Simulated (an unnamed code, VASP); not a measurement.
One calculation of MgCd2Se3, two programs

Contents of POSCAR:

```
MgCd2Se3
1.0
    4.3383526718     -0.0000000289      0.0000000000
   -2.1691763109      3.7571236388      0.0000000000
    0.0000000000      0.0000000000     10.5960214000
Mg Cd Se
1 2 3
Direct
    0.0000000000      0.0000000000      0.3310080000
    0.3333333333      0.6666666667      0.0044770000
    0.6666666667      0.3333333333      0.6639380000
    0.6666666667      0.3333333333      0.9166190000
    0.0000000000      0.0000000000      0.5762020000
    0.3333333333      0.6666666667      0.2577560000
```

INCAR.step1

```
SYSTEM = MgCd2Se3
PREC = Accurate
ENCUT = 520
EDIFF = 1E-5
ISMEAR = 0
SIGMA = 0.02
LREAL = .FALSE.
LASPH = .TRUE.
NELM = 80
ALGO = Normal
ISIF = 2
LWAVE = .TRUE.
NBANDS = 31
GGA = PE
KPAR = 4
```

File INCAR.step2:

```
SYSTEM = MgCd2Se3
PREC = Accurate
ENCUT = 520
EDIFF = 1E-7
ISMEAR = 0
SIGMA = 0.02
LREAL = .FALSE.
LASPH = .TRUE.
NELM = 80
ALGO = Normal
ISIF = 2
LWAVE = .FALSE.
LCHARG = .TRUE.
GGA = PE
LHFCALC = .TRUE.
HFSCREEN = 0.2079
PRECFOCK = Fast
LVHAR = .TRUE.
NBANDS = 31
ISTART = 1
KPAR = 4
```

File KPOINTS:

```
regular mesh
0
G
  6 6 2
  0 0 0
```

Input for the unnamed code:

```yaml
crystal:
  lattice:
    - [4.3383526718, -2.89e-08, 0.0]
    - [-2.1691763109, 3.7571236388, 0.0]
    - [0.0, 0.0, 10.5960214]
  atoms:
    - { symbol: Mg, position: [0.0, 0.0, 0.331008] }
    - { symbol: Cd, position: [0.3333333333, 0.6666666667, 0.004477] }
    - { symbol: Cd, position: [0.6666666667, 0.3333333333, 0.663938] }
    - { symbol: Se, position: [0.6666666667, 0.3333333333, 0.916619] }
    - { symbol: Se, position: [0.0, 0.0, 0.576202] }
    - { symbol: Se, position: [0.3333333333, 0.6666666667, 0.257756] }
basis:
  ecutwfc: 420
kpoints:
  mp_grid: { grid: [6, 6, 2] }
  band_path:
    path:
      - [[0.0, 0.0, 0.0], [0.5, 0.0, 0.0], [0.33333333, 0.33333333, 0.0], [0.0, 0.0, 0.0], [0.0, 0.0, 0.5], [0.5, 0.0, 0.5], [0.33333333, 0.33333333, 0.5], [0.0, 0.0, 0.5]]
      - [[0.5, 0.0, 0.5], [0.5, 0.0, 0.0]]
      - [[0.33333333, 0.33333333, 0.5], [0.33333333, 0.33333333, 0.0]]
    npoints: 4
hamiltonian:
  xc: hse06
scf:
  occupations: { method: gaussian, width: 0.02 }
output:
  forces: true
  stress: true
  eigenvalues: true
  populations: true
  dos: { projected: true, de: 0.02 }
  bader: false
  write_density: true
  write_potential: true
  elf: true
  volumetric_format: npy
```

Alike in both runs: task single point; functional HSE06; k mesh 6 × 6 × 2; occupations gaussian, width 0.02 eV; no spin polarisation.

```csv
,VASP,unnamed code
version,VASP 6.6.1,unnamed code
potentials or method,"VASP PAW PBE potentials, release 64 (Mg, Cd, Se)","scalar-relativistic, plane waves, PAW"
plane-wave cutoff (eV),520,420
valence electrons in the cell,44,98
```

```tsv
	VASP	unnamed code	unnamed code less VASP
gap on the k mesh at the Fermi level (eV)	1.88	1.88	+0.001
least direct gap on the mesh (eV)	1.88	1.88	+0.001
pressure (GPa)	-1.1	-1.1	-0.05
rms of the force components (eV/Å)	0.012	0.016	+0.0044
```

Atom by atom the forces differ by 0.011 eV/Å (rms over components). With one functional, cell and mesh, what is left measures potentials, basis and numerics. VASP's potentials hold 44 valence electrons a cell and the unnamed code's 98, so a difference there can come from the potentials and not from the codes. The unnamed code's warnings: stress exchange threshold loose, stress scf threshold loose.

How long it took:

|  | unnamed code | VASP |
| --- | --- | --- |
| wall time | 9.6 min | not given |
| run on | 4 threads | 4 cores (one MPI rank each) |
| processor | Arm Neoverse V2 | Intel Xeon Platinum 8488C (Sapphire Rapids) |
| launch command | `dft run input.yaml --threads 4 --pin off --max-ram 8192MiB --backend cpu --events-out ev --progress --plain --runs-dir out` | `mpirun -np 4 vasp_std > vasp.out` |

Each time is that of a single run on a host shared with other jobs, which can slow it. A time includes anything else that the run computed. The unnamed code was a development build.
